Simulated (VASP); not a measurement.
# SnO (P4/nmm) in VASP: single point with PBE+D4

Aim: the single point of SnO with PBE+D4.

Program: VASP 6.6.1. These are calculated values, not measurements. Logs are shortened: lines on timing, memory, paths and dates and some standing lists are left out, and cuts for length are marked.

## (1) The cell of the first run

Symmetry: P4/nmm, No. 129, tetragonal system. Conventional cell: a = 3.799 Å, b = 3.799 Å, c = 4.841 Å, α = 90.00°, β = 90.00°, γ = 90.00°. Sn (site symmetry 4mm) has 4 O at 2.22 Å within 2.9 Å. O (site symmetry -4m2) has 4 Sn at 2.22 Å and 4 O at 2.69 Å within 2.9 Å.

## (2) Single point, PBE+D4

Input file POSCAR:

```
SnO
1.0
    3.7986000000      0.0000000000      0.0000000000
    0.0000000000      3.7986000000      0.0000000000
    0.0000000000      0.0000000000      4.8408000000
Sn O
2 2
Direct
    0.5000000000      0.0000000000      0.2369000000
    0.0000000000      0.5000000000      0.7631000000
    0.0000000000      0.0000000000      0.0000000000
    0.5000000000      0.5000000000      0.0000000000
```

Input file INCAR.step1:

```
  PREC = Accurate
  ENCUT = 520
  EDIFF = 1E-6
  ISMEAR = 0
  SIGMA = 0.01
  LREAL = False
  LASPH = True
  NELM = 120
  ALGO = Normal
  ISIF = 2
  LWAVE = False
  LCHARG = True
  GGA = PE
  IVDW = 13
  NBANDS = 28
  GGA_COMPAT = False
  NEDOS = 2001
  LORBIT = 11
```

Input file KPOINTS.step1:

```
Automatic mesh
0
Gamma
  4 4 3
```

Input file INCAR.step2:

```
  PREC = Accurate
  ENCUT = 520
  EDIFF = 1E-6
  ISMEAR = -5
  SIGMA = 0.01
  LREAL = False
  LASPH = True
  NELM = 120
  ALGO = Normal
  ISIF = 2
  LWAVE = False
  LCHARG = False
  GGA = PE
  IVDW = 13
  LORBIT = 10
  NBANDS = 28
  NEDOS = 2001
  ICHARG = 11
  GGA_COMPAT = False
```

Input file KPOINTS.step2:

```
Automatic mesh
0
Gamma
  6 6 5
```

Potentials or basis: VASP PAW PBE potentials, release 64 (Sn_d, O).

Launch:

```bash
$ cat potpaw_PBE.64/Sn_d/POTCAR potpaw_PBE.64/O/POTCAR > POTCAR
$ cp INCAR.step1 INCAR
$ cp KPOINTS.step1 KPOINTS
$ mpirun -np 1 vasp_std > vasp.out
$ cp INCAR.step2 INCAR
$ cp KPOINTS.step2 KPOINTS
$ mpirun -np 1 vasp_std > vasp.out
```

OUTCAR:

```text
PREC = Accurate
   ENCUT = 520
   EDIFF = 1E-6
   ISMEAR = -5
   LREAL = False
   LASPH = True
   NELM = 120
   ISIF = 2
   GGA = PE
   IVDW = 13
   LORBIT = 10
   ICHARG = 11

 ion  position               nearest neighbor table
   1  0.500  0.000  0.237-   3 2.22   4 2.22   4 2.22   3 2.22   2 3.53   2 3.53   2 3.53   2 3.53
                             2 3.70   2 3.70   2 3.70   2 3.70
   2  0.000  0.500  0.763-   3 2.22   4 2.22   3 2.22   4 2.22   1 3.53   1 3.53   1 3.53   1 3.53
                             1 3.70   1 3.70   1 3.70   1 3.70
   3  0.000  0.000  0.000-   1 2.22   2 2.22   2 2.22   1 2.22
   4  0.500  0.500  0.000-   1 2.22   2 2.22   1 2.22   2 2.22

  LATTYP: Found a simple tetragonal cell.
 ALAT       =     3.7986000000
 C/A-ratio  =     1.2743642395

  Lattice vectors:

 A1 = (   3.7986000000,   0.0000000000,   0.0000000000)
 A2 = (   0.0000000000,   3.7986000000,   0.0000000000)
 A3 = (   0.0000000000,   0.0000000000,   4.8408000000)

Analysis of symmetry for initial positions (statically):
=====================================================================
 Subroutine PRICEL returns:
 Original cell was already a primitive cell.

 Routine SETGRP: Setting up the symmetry group for a
 simple tetragonal supercell.

 Subroutine GETGRP returns: Found 16 space group operations
 (whereof  8 operations were pure point group operations)
 out of a pool of 16 trial point group operations.

The static configuration has the point symmetry D_2d.
 The point group associated with its full space group is D_4h.

Analysis of symmetry for dynamics (positions and initial velocities):
=====================================================================
 Subroutine PRICEL returns:
 Original cell was already a primitive cell.

 Routine SETGRP: Setting up the symmetry group for a
 simple tetragonal supercell.

 Subroutine GETGRP returns: Found 16 space group operations
 (whereof  8 operations were pure point group operations)
 out of a pool of 16 trial point group operations.

The dynamic configuration has the point symmetry D_2d.
 The point group associated with its full space group is D_4h.

 Subroutine INISYM returns: Found 16 space group operations
 (whereof  8 operations are pure point group operations),
 and found     1 'primitive' translations

----------------------------------------------------------------------------------------

                                     Primitive cell

  volume of cell :      69.8497

  direct lattice vectors                    reciprocal lattice vectors
     3.798600000  0.000000000  0.000000000     0.263254883  0.000000000  0.000000000
     0.000000000  3.798600000  0.000000000     0.000000000  0.263254883  0.000000000
     0.000000000  0.000000000  4.840800000     0.000000000  0.000000000  0.206577425

  length of vectors
     3.798600000  3.798600000  4.840800000     0.263254883  0.263254883  0.206577425

  position of ions in fractional coordinates (direct lattice)
     0.500000000  0.000000000  0.236900000
     0.000000000  0.500000000  0.763100000
     0.000000000  0.000000000  0.000000000
     0.500000000  0.500000000  0.000000000

  ion indices of the primitive-cell ions
   primitive index   ion index
                 1           1
                 2           2
                 3           3
                 4           4

----------------------------------------------------------------------------------------

 KPOINTS: Automatic mesh

Automatic generation of k-mesh.
 Grid dimensions read from file:
 generate k-points for:    6    6    5

 Generating k-lattice:

  Cartesian coordinates                     Fractional coordinates (reciprocal lattice)
     0.043875814  0.000000000  0.000000000     0.166666667  0.000000000  0.000000000
     0.000000000  0.043875814  0.000000000     0.000000000  0.166666667  0.000000000
     0.000000000  0.000000000  0.041315485     0.000000000  0.000000000  0.200000000

  Length of vectors
     0.043875814  0.043875814  0.041315485

  Shift w.r.t. Gamma in fractional coordinates (k-lattice)
     0.000000000  0.000000000  0.000000000

 TETIRR: Found    273 inequivalent tetrahedra from     1080

 Subroutine IBZKPT returns following result:
 ===========================================

 Found     30 irreducible k-points:

 Following reciprocal coordinates:
            Coordinates               Weight
  0.000000  0.000000  0.000000      1.000000
  0.166667  0.000000  0.000000      4.000000
  0.333333  0.000000  0.000000      4.000000
  0.500000  0.000000  0.000000      2.000000
  0.166667  0.166667  0.000000      4.000000
  0.333333  0.166667  0.000000      8.000000
[... 16 lines left out ...]
  0.333333  0.000000  0.400000      8.000000
  0.500000  0.000000  0.400000      4.000000
 [... further k-points ...]
   k-points           NKPTS =     30   k-points in BZ     NKDIM =     30   number of bands    NBANDS=     28
   number of dos      NEDOS =   2001   number of ions     NIONS =      4
   total plane-waves  NPLWV =  28224
   dimension x,y,z NGX =    28 NGY =   28 NGZ =   36
   dimension x,y,z NGXF=    56 NGYF=   56 NGZF=   72
   ions per type =               2   2
   NGX,Y,Z   is equivalent  to a cutoff of  12.25, 12.25, 12.36 a.u.
   NGXF,Y,Z  is equivalent  to a cutoff of  24.51, 24.51, 24.73 a.u.
 SYSTEM =  unknown system
   PREC   = accura    normal or accurate (medium, high low for compatibility)
   ISTART =      0    job   : 0-new  1-cont  2-samecut
   ICHARG =     11    charge: 1-file 2-atom 10-const
   ISPIN  =      1    spin polarized calculation?
   LNONCOLLINEAR =      F non collinear calculations
   LSORBIT =      F    spin-orbit coupling
   LASPH  =      T    aspherical Exc in radial PAW
   ENCUT  =  520.0 eV  38.22 Ry    6.18 a.u.   7.06  7.06  9.00*2*pi/ulx,y,z
   NELM   =    120;   NELMIN=  2; NELMDL=  0     # of ELM steps
   EDIFF  = 0.1E-05   stopping-criterion for ELM
   LREAL  =      F    real-space projection
   EDIFFG = 0.1E-04   stopping-criterion for IOM
   NSW    =      0    number of steps for IOM
   IBRION =     -1    ionic relax: 0-MD 1-quasi-New 2-CG
   NFREE  =      0    steps in history (QN), initial steepest desc. (CG)
   ISIF   =      2    stress and relaxation
   ISYM   =      2    0-nonsym 1-usesym 2-fastsym
   POTIM  = 0.5000    time-step for ionic-motion
   TEBEG  =    0.0;   TEEND  =   0.0 temperature during run
   PSTRESS=    0.0 pullay stress
   NELECT =      40.0000    total number of electrons
   NUPDOWN=      -1.0000    fix difference up-down
   EMIN   =  10.00;   EMAX   =-10.00  energy-range for DOS
   EFERMI =   0.00;   METHOD = LEGACY
   ISMEAR =    -5;   SIGMA  =   0.01  broadening in eV -4-tet -1-fermi 0-gaus
   EFERMI_NEDOS =   21; number of points for ismear=-14 and -15
   IALGO  =     38    algorithm
   IMIX   =      4    mixing-type and parameters
     AMIX     =   0.40;   BMIX     =  1.00
     AMIX_MAG =   1.60;   BMIX_MAG =  1.00
  volume/ion in A,a.u.               =      17.46       117.84
  Fermi-wavevector in a.u.,A,eV,Ry     =   1.359482  2.569048 25.146163  1.848191
  Thomas-Fermi vector in A             =   2.486226
   LORBIT       =     10    0 simple, 1 ext, 2 COOP (PROOUT), +10 PAW based schemes
   GGA     = PE    functional components
   LHFCALC =     F    Hartree Fock is set to
   AEXX    =    0.0000 exact exchange contribution
   IVDW    =    13    specifies the selected vdW correction
   LEPSILON=     F    determine dielectric tensor
   LRPA    =     F    only Hartree local field effects (RPA)
 non-spin polarized calculation
 Fermi weights with tetrahedron method with Bloechl corrections
  energy-cutoff  :      520.00
  volume of cell :       69.85
 maximum number of plane-waves:      1896

 number of electron      39.9999994 magnetization

 Free energy of the ion-electron system (eV)
  ---------------------------------------------------
  ext. energy  EPLUGINS =         0.00000000
  ---------------------------------------------------
  free energy    TOTEN  =       -22.65949028 eV

  energy without entropy =      -22.65949028  energy(sigma->0) =      -22.65949028

 E-fermi :   7.2682     XC(G=0): -10.2655

 val. band max:        7.2537072922   @ k =   0.0000   0.0000   0.0000
 cond. band min:       7.3263482217   @ k =   0.5000   0.5000   0.0000
 fundamental gap:      0.0726409294
 Fermi energy:         7.2681698999

 k-point     1 :       0.0000    0.0000    0.0000
  band No.  band energies     occupation
      1     -14.8271      2.00000
      2     -14.3674      2.00000
      3     -14.3666      2.00000
      4     -14.3666      2.00000
      5     -14.3164      2.00000
      6     -14.3096      2.00000
[... 20 lines left out ...]
     27      14.0052      0.00000
     28      14.4124      0.00000

 k-point     2 :       0.1667    0.0000    0.0000
  band No.  band energies     occupation
      1     -14.8120      2.00000
      2     -14.3899      2.00000
      3     -14.3611      2.00000
      4     -14.3599      2.00000
      5     -14.3356      2.00000
      6     -14.3191      2.00000
[... 20 lines left out ...]
     27      14.2909      0.00000
     28      16.2974      0.00000

 k-point     3 :       0.3333    0.0000    0.0000
  band No.  band energies     occupation
      1     -14.7694      2.00000
      2     -14.5586      2.00000
      3     -14.3454      2.00000
      4     -14.3441      2.00000
      5     -14.3263      2.00000
      6     -14.3246      2.00000
[... 616 lines left out ...]
      3     -14.3596      2.00000
      4     -14.3432      2.00000
      5     -14.3292      2.00000
      6     -14.3284      2.00000
[... 20 lines left out ...]
     27      15.6949      0.00000
     28      17.4254      0.00000

 k-point    24 :       0.5000    0.0000    0.4000
  band No.  band energies     occupation
      1     -14.7059      2.00000
      2     -14.7059      2.00000
      3     -14.3594      2.00000
      4     -14.3594      2.00000
      5     -14.3224      2.00000
      6     -14.3224      2.00000
[... 20 lines left out ...]
     27      16.3311      0.00000
     28      16.3311      0.00000

 [... further k-points ...]

------------------------ aborting loop because EDIFF is reached ----------------------------------------

  DFT-D4 for vdW energy calculation

  Edisp (eV):   -1.09444

  FORCE on cell =-STRESS in cart. coord.  units (eV):
  Direction    XX          YY          ZZ          XY          YZ          ZX
  --------------------------------------------------------------------------------------
  -------------------------------------------------------------------------------------
  Total       1.32293     1.32293     0.81902     0.00000     0.00000     0.00000
  in kB      30.34466    30.34466    18.78633     0.00000     0.00000     0.00000
  external pressure =       26.49 kB  Pullay stress =        0.00 kB

 VOLUME and BASIS-vectors are now :
 -----------------------------------------------------------------------------
  energy-cutoff  :      520.00
  volume of cell :       69.85
      direct lattice vectors                 reciprocal lattice vectors
     3.798600000  0.000000000  0.000000000     0.263254883  0.000000000  0.000000000
     0.000000000  3.798600000  0.000000000     0.000000000  0.263254883  0.000000000
     0.000000000  0.000000000  4.840800000     0.000000000  0.000000000  0.206577425

 POSITION                                       TOTAL-FORCE (eV/Angst)
 -----------------------------------------------------------------------------------
      1.89930      0.00000      1.14679         0.000000     -0.000000      0.603454
      0.00000      1.89930      3.69401        -0.000000      0.000000     -0.603454
      0.00000      0.00000      0.00000        -0.000000      0.000000      0.000000
      1.89930      1.89930      0.00000         0.000000      0.000000      0.000000
 -----------------------------------------------------------------------------------
    total drift:                                0.000000      0.000000      0.000000

  FREE ENERGIE OF THE ION-ELECTRON SYSTEM (eV)
  ---------------------------------------------------
  free  energy   TOTEN  =       -23.7539329168 eV

  energy  without entropy=      -23.7539329168  energy(sigma->0) =      -23.75393292

 total charge

# of ion       s       p       d       tot
------------------------------------------
    1        1.254   0.801  10.081  12.136
    2        1.254   0.801  10.081  12.136
    3        1.577   3.446   0.000   5.023
    4        1.577   3.446   0.000   5.023
--------------------------------------------------
tot          5.663   8.494  20.162  34.318
```

Wall time 40 s (1 thread of Intel Xeon 8481C, shared host); peak memory 0.19 GiB.

What came out:

| Quantity | Value |
| --- | --- |
| Valence electrons inside the program's atomic spheres | Sn 12.14; O 5.02 |
| Dispersion energy per atom | -0.274 eV |

Caveat: the k points lie up to 0.43 Å⁻¹ apart; spin-orbit coupling is left out, which moves the levels of the heavy elements.
